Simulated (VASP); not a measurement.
## Cs: single point with r2SCAN

Crystal: Cs.

```xyz
1
Lattice="-3.1349 3.1349 3.1349 3.1349 -3.1349 3.1349 3.1349 3.1349 -3.1349" Properties=species:S:1:pos:R:3 pbc="T T T"
Cs    0.0000    0.0000    0.0000
```

* Program: VASP 6.6.1
* Task: single point
* Functional: r2SCAN
* Potentials or basis: VASP PAW PBE potentials, release 64 (Cs_sv)
* Cutoff: 520 eV
* k mesh: 7 × 7 × 7
* Occupations: gaussian, width 0.2 eV
* Spin: no spin polarisation

```
Pressure               : 0.0 GPa
Band gap on the k mesh : zero (an odd number of electrons rules out a gap without spin polarisation)
```

Levels at points of the mesh, in eV from the Fermi level:
```csv
k point,band 1,band 2,band 3,band 4,band 5,band 6,band 7,band 8,band 9,band 10
"(0.00, 0.00, 0.00)",-24.84,-11.21,-11.21,-11.21,-1.71,2.77,2.77,2.77,3.60,3.60
```

Run time: 92 s on 1 thread of Intel Xeon 8481C, with other jobs on the host, peak memory 0.26 GiB.

Caveat: the PAW data sets were made with another functional, which shifts forces and pressure a little; spin-orbit coupling is left out, which moves the levels of the heavy elements.
